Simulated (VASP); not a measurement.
# Al in VASP: single point with PBE

Aim: the single point of Al with PBE.

Everything below comes from runs of VASP 6.6.1. Logs are shortened: lines on timing, memory, paths and dates and some standing lists are left out, and cuts for length are marked.

**1. The cell of the first run**

The cell holds a slab with vacuum, 4 atoms: a = 3.003 Å, b = 3.003 Å, c = 27.177 Å, α = 90.00°, β = 90.00°, γ = 120.00°.

**2. Single point, PBE**

Contents of INCAR:

```
  PREC = Accurate
  ENCUT = 400
  EDIFF = 1E-6
  ISMEAR = 1
  SIGMA = 0.1
  LREAL = False
  LASPH = True
  NELM = 120
  ALGO = Normal
  ISIF = 2
  LWAVE = False
  LCHARG = False
  LDIPOL = True
  IDIPOL = 3
  DIPOL = 0.5 0.5 0.649
  GGA = PE
  NBANDS = 14
  GGA_COMPAT = False
  NELMDL = -8
```

Contents of KPOINTS:

```
regular mesh
0
Gamma
  21 21 1
```

Contents of POSCAR:

```
Al
1.0
    3.0028735734      0.0000000291      0.0000000000
   -1.5014368119      2.6005647843      0.0000000000
    0.0000000000      0.0000000000     27.1770683641
Al
4
Direct
    0.6666666667      0.3333333333      0.5261772897
    0.3333333333      0.6666666667      0.6090996800
    1.0000000000      0.0000000000      0.6899792548
    0.6666666667      0.3333333333      0.7723580379
```

Potentials or basis: VASP PAW PBE potentials, release 64 (Al).

Started as:

```
$ cat potpaw_PBE.64/Al/POTCAR > POTCAR
$ mpirun -np 1 vasp_std > vasp.out
```

OUTCAR:

```text
PREC = Accurate
   ENCUT = 400
   EDIFF = 1E-6
   ISMEAR = 1
   LREAL = False
   LASPH = True
   NELM = 120
   ISIF = 2
   GGA = PE
   NELMDL = -8

 ion  position               nearest neighbor table
   1  0.667  0.333  0.526-   2 2.84   2 2.84   2 2.84
   2  0.333  0.667  0.609-   3 2.80   3 2.80   3 2.80   1 2.84   1 2.84   1 2.84
   3  0.000  0.000  0.690-   2 2.80   2 2.80   2 2.80   4 2.83   4 2.83   4 2.83
   4  0.667  0.333  0.772-   3 2.83   3 2.83   3 2.83

  LATTYP: Found a hexagonal cell.
 ALAT       =     3.0028735734
 C/A-ratio  =     9.0503538360

  Lattice vectors:

 A1 = (   3.0028735734,   0.0000000291,   0.0000000000)
 A2 = (  -1.5014368119,   2.6005647843,   0.0000000000)
 A3 = (   0.0000000000,   0.0000000000,  27.1770683641)

Analysis of symmetry for initial positions (statically):
=====================================================================
 Subroutine PRICEL returns:
 Original cell was already a primitive cell.

 Routine SETGRP: Setting up the symmetry group for a
 hexagonal supercell.

 Subroutine GETGRP returns: Found  6 space group operations
 (whereof  6 operations were pure point group operations)
 out of a pool of 24 trial point group operations.

The static configuration has the point symmetry C_3v.

Analysis of symmetry for dynamics (positions and initial velocities):
=====================================================================
 Subroutine PRICEL returns:
 Original cell was already a primitive cell.

 Routine SETGRP: Setting up the symmetry group for a
 hexagonal supercell.

 Subroutine GETGRP returns: Found  6 space group operations
 (whereof  6 operations were pure point group operations)
 out of a pool of 24 trial point group operations.

The dynamic configuration has the point symmetry C_3v.

 Subroutine INISYM returns: Found  6 space group operations
 (whereof  6 operations are pure point group operations),
 and found     1 'primitive' translations

----------------------------------------------------------------------------------------

                                     Primitive cell

  volume of cell :     212.2303

  direct lattice vectors                    reciprocal lattice vectors
     3.002873573  0.000000029  0.000000000     0.333014351  0.192265930  0.000000000
    -1.501436812  2.600564784  0.000000000    -0.000000004  0.384531853  0.000000000
     0.000000000  0.000000000 27.177068364     0.000000000  0.000000000  0.036795727

  length of vectors
     3.002873573  3.002873573 27.177068364     0.384531853  0.384531853  0.036795727

  position of ions in fractional coordinates (direct lattice)
     0.666666667  0.333333333  0.526177290
     0.333333333  0.666666667  0.609099680
     0.000000000  0.000000000  0.689979255
     0.666666667  0.333333333  0.772358038

[... 104 lines left out ...]
   LHFCALC =     F    Hartree Fock is set to
   AEXX    =    0.0000 exact exchange contribution
   IVDW    =     0    specifies the selected vdW correction
   LEPSILON=     F    determine dielectric tensor
   LRPA    =     F    only Hartree local field effects (RPA)
 non-spin polarized calculation
 Methfessel and Paxton  Order N= 1 SIGMA  =   0.10
  energy-cutoff  :      400.00
  volume of cell :      212.23
 maximum number of plane-waves:      3915
 NGX is ok and might be reduce to    20

 dipolmoment           0.000000      0.000000     -0.001428 electrons x Angstroem

 number of electron      12.0000000 magnetization

 dipolmoment           0.000000      0.000000      0.000299 electrons x Angstroem

 Free energy of the ion-electron system (eV)
  ---------------------------------------------------
  ext. energy  EPLUGINS =         0.00000000
  ---------------------------------------------------
  free energy    TOTEN  =       -14.02653544 eV

  energy without entropy =      -14.02531877  energy(sigma->0) =      -14.02612988

 E-fermi :  -0.2017     XC(G=0):  -3.9678

 val. band max:       -0.2069935215   @ k =   0.3333   0.3333   0.0000
 cond. band min:      -0.2012034750   @ k =   0.3810   0.0476   0.0000
 fundamental gap:      0.0057900465
 Fermi energy:        -0.2016783250

 k-point     1 :       0.0000    0.0000    0.0000
  band No.  band energies     occupation
      1     -10.6191      2.00000
      2      -9.4351      2.00000
      3      -7.6991      2.00000
      4      -5.2385      2.00000
      5      -2.9230      2.00000
      6       0.1750     -0.00000
      7       2.5066      0.00000
      8       3.5833      0.00000
      9       3.8478      0.00000
     10       4.7019      0.00000
     11       4.8419      0.00000
     12       6.4275      0.00000
     13       6.5425      0.00000
     14       8.6663      0.00000
[... 377 lines left out ...]
      1      -9.2396      2.00000
      2      -8.0637      2.00000
      3      -6.3396      2.00000
      4      -3.8830      2.00000
      5      -1.6391      2.00000
      6       1.2434     -0.00000
      7       1.9112      0.00000
      8       2.9163      0.00000
      9       3.4910      0.00000
     10       4.0476      0.00000
     11       4.4279      0.00000
     12       4.8723      0.00000
     13       5.0097      0.00000
     14       5.2634      0.00000

 [... further k-points ...]

------------------------ aborting loop because EDIFF is reached ----------------------------------------

 vacuum level on the upper side and lower side of the slab       (xc-potential included)        -0.180        -0.185

  FORCE on cell =-STRESS in cart. coord.  units (eV):
  Direction    XX          YY          ZZ          XY          YZ          ZX
  --------------------------------------------------------------------------------------
  -------------------------------------------------------------------------------------
  Total       -3.2075798     -3.2075798      0.2422093     -0.0000000      0.0000000     -0.0000000
  in kB      -24.2147903    -24.2147903      1.8284964     -0.0000000      0.0000000     -0.0000000
  external PRESSURE =     -15.5336947 kB  Pullay stress =       0.0000000 kB

 VOLUME and BASIS-vectors are now :
 -----------------------------------------------------------------------------
  energy-cutoff  :      400.00
  volume of cell :      212.23
      direct lattice vectors                 reciprocal lattice vectors
     3.002873573  0.000000029  0.000000000     0.333014351  0.192265930  0.000000000
    -1.501436812  2.600564784  0.000000000    -0.000000004  0.384531853  0.000000000
     0.000000000  0.000000000 27.177068364     0.000000000  0.000000000  0.036795727

 POSITION                                       TOTAL-FORCE (eV/Angst)
 -----------------------------------------------------------------------------------
      1.50144      0.86685     14.29996         0.000000     -0.000000     -0.007881
     -0.00000      1.73371     16.55354        -0.000000      0.000000     -0.046054
      0.00000      0.00000     18.75161        -0.000000     -0.000000      0.002917
      1.50144      0.86685     20.99043         0.000000     -0.000000      0.051018
 -----------------------------------------------------------------------------------
    total drift:                               -0.000000      0.000000      0.000012

  FREE ENERGIE OF THE ION-ELECTRON SYSTEM (eV)
  ---------------------------------------------------
  free  energy   TOTEN  =       -14.0265354412 eV

  energy  without entropy=      -14.0253187694  energy(sigma->0) =      -14.02612988

 vacuum level on the upper side and lower side of the slab         3.688         3.681
```

OSZICAR:

```text
N       E                     dE             d eps       ncg     rms          rms(c)
DAV:   1     0.240361721288E+02    0.24036E+02   -0.32468E+03  1344   0.480E+02
DAV:   2    -0.132134071177E+02   -0.37250E+02   -0.34272E+02  1932   0.888E+01
DAV:   3    -0.145683571565E+02   -0.13550E+01   -0.13336E+01  1770   0.170E+01
[... 18 lines left out ...]
DAV:  22    -0.140265189315E+02   -0.29012E-04   -0.12255E-06  1384   0.277E-03    0.705E-04
DAV:  23    -0.140265302081E+02   -0.11277E-04   -0.10626E-06  1382   0.224E-03    0.246E-04
DAV:  24    -0.140265324003E+02   -0.21921E-05   -0.95104E-08  1354   0.795E-04    0.282E-04
DAV:  25    -0.140265346121E+02   -0.22118E-05   -0.73487E-08  1216   0.620E-04    0.995E-05
DAV:  26    -0.140265354412E+02   -0.82915E-06   -0.11353E-08  1292   0.279E-04
   1 F= -.14026535E+02 E0= -.14026130E+02  d E =-.121667E-02
```

Run time: 5.6 min. Hardware: 1 thread of Intel Xeon 8481C, shared host; peak memory 0.28 GiB.

Results:

```
Free energy            : -14.0265 eV
Largest force          : 0.051 eV/Å
Band gap on the k mesh : zero (bands 6 and 7 overlap by 2.56 eV)
```

Forces in eV/Å, atoms in the order of the input:
```
Al   0.000  0.000 -0.008
Al   0.000  0.000 -0.046
Al   0.000  0.000  0.003
Al   0.000  0.000  0.051
```
